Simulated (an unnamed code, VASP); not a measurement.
# InAs: VASP beside the unnamed code

Contents of INCAR:

```
SYSTEM = InAs
ALGO     = Normal         ! electronic algorithm
EDIFF    = 1E-6           ! SCF threshold, eV
ENCUT    = 500            ! plane-wave cutoff, eV
GGA      = PE             ! functional
GGA_COMPAT= .FALSE.      
ISIF     = 2              ! what is computed and relaxed
ISMEAR   = 0              ! smearing method
LASPH    = .TRUE.         ! aspherical terms in the spheres
LCHARG   = .FALSE.        ! write CHGCAR
LREAL    = .FALSE.        ! projectors in reciprocal space
LWAVE    = .FALSE.        ! write WAVECAR
NBANDS   = 26             ! bands
NELM     = 120            ! most SCF steps
PREC     = Accurate       ! precision mode
SIGMA    = 0.15           ! smearing width, eV
```

The input KPOINTS:

```
k-points
0
G
  10 10 8
  0 0 0
```

Contents of POSCAR:

```
InAs
1.0
    0.0000000000     -3.0934008791     -3.0934008791
    0.0000000000      3.0934008791     -3.0934008791
    6.1868017581      0.0000000000      0.0000000000
In As
2 2
Direct
    0.4947651883      0.4947651883      0.5000000000
    0.0052348117      0.0052348117      0.0000000000
    0.0101829673      0.4898170327      0.2500000000
    0.4898170327      0.0101829673      0.7500000000
```

Input for the unnamed code:

```yaml
crystal:
  lattice:
    - [0.0, -3.0934008791, -3.0934008791]
    - [0.0, 3.0934008791, -3.0934008791]
    - [6.1868017581, 0.0, 0.0]
  atoms:
    - { symbol: In, position: [0.4947651883, 0.4947651883, 0.5] }
    - { symbol: In, position: [0.0052348117, 0.0052348117, 0.0] }
    - { symbol: As, position: [0.0101829673, 0.4898170327, 0.25] }
    - { symbol: As, position: [0.4898170327, 0.0101829673, 0.75] }
basis:
  ecutwfc: 420
kpoints:
  mp_grid: { grid: [10, 10, 8] }
hamiltonian:
  xc: pbe
  pseudopotentials: { kind: paw, paw: { folder: soft_1 } }
scf:
  occupations: { method: gaussian, width: 0.15 }
output:
  forces: true
  stress: true
  eigenvalues: true
```

Change from the starting cell: mode 9 frozen in at -0.063 Å and mode 12 at +0.000 Å (largest displacements).

Alike in both runs: task single point; functional PBE; k mesh 10 × 10 × 8; occupations gaussian, width 0.15 eV; no spin polarisation.

|  | VASP | unnamed code |
| --- | --- | --- |
| version | VASP 6.6.1 | unnamed code |
| potentials or method | VASP PAW PBE potentials, release 64 (In_d, As) | scalar-relativistic, plane waves, PAW |
| plane-wave cutoff (eV) | 500 | 420 |
| valence electrons in the cell | 36 | 56 |

VASP gave:

```
gap on the k mesh at the Fermi level (eV)                     : none
pressure (GPa)                                                : 0.3
traceless stress, the component that is largest in VASP (GPa) : 0.11
rms of the force components (eV/Å)                            : 0.357
```

**Question.** What did the unnamed code give for the same quantities?

**Answer.** gap on the k mesh at the Fermi level (eV): none; pressure (GPa): 0.2; traceless stress, the component that is largest in VASP (GPa): 0.11; rms of the force components (eV/Å): 0.356.

Atom by atom the forces differ by 0.001 eV/Å (rms over components). A gap of «none» marks a metal or a gap that the smearing closes. VASP's potentials hold 36 valence electrons a cell and the unnamed code's 56, so a difference there can come from the potentials and not from the codes.

Time and hardware:

- unnamed code: 51 s of wall time on 2 threads of an Arm Neoverse N1, started by `dft run input.yaml --threads 2 --pin off --max-ram 4096MiB --backend cpu --events-out ev --progress --plain --runs-dir out`.

Each run was timed once on a shared host, so it is rough. A time includes anything else that the run computed. The unnamed code was a development build.
